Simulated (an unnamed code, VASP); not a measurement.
## SnSe2: VASP beside the unnamed code

```xyz
3
Lattice="3.8110 0.0000 0.0000 -1.9055 3.3004 0.0000 0.0000 0.0000 6.1370" Properties=species:S:1:pos:R:3 pbc="T T T"
Sn    0.0000    0.0000    0.0000
Se   -0.4500    1.9753    1.5342
Se    1.9055    1.1001    4.6027
```

Alike in both runs: task single point; functional PBE; k mesh 12 × 12 × 6; occupations gaussian, width 0.05 eV; no spin polarisation.

```csv
,VASP,unnamed code
version,VASP 6.6.1,unnamed code
potentials or method,"VASP PAW PBE potentials, release 64 (Sn_d, Se)","scalar-relativistic, plane waves, PAW"
plane-wave cutoff (eV),520,420
valence electrons in the cell,26,46
```

|  | VASP | unnamed code | unnamed code less VASP |
| --- | --- | --- | --- |
| gap on the k mesh at the Fermi level (eV) | none | none | - |
| pressure (GPa) | 7.7 | 7.7 | -0.09 |
| traceless stress, the component that is largest in VASP (GPa) | 3.90 | 3.89 | -0.009 |
| rms of the force components (eV/Å) | 0.868 | 0.861 | -0.0069 |

Atom by atom the forces differ by 0.009 eV/Å (rms over components). A gap of «none» marks a metal or a gap that the smearing closes. VASP's potentials hold 26 valence electrons a cell and the unnamed code's 46, so a difference there can come from the potentials and not from the codes.

How long it took:

|  | VASP | unnamed code |
| --- | --- | --- |
| wall time | not given | 35 s |
| run on | 1 core | 1 thread |
| processor | Intel Xeon 6975P-C (Granite Rapids) | Intel Xeon 6975P-C (Granite Rapids) |
| launch command | `mpirun -np 1 vasp_std > vasp.out` | `dft run input.yaml --threads 1 --pin off --max-ram 2560MiB --backend cpu --events-out ev --progress --plain --runs-dir out` |

Each time is that of a single run on a shared host, so it is rough. A time includes anything else that the run computed. The unnamed code was a development build. These times show the scale of the cost.
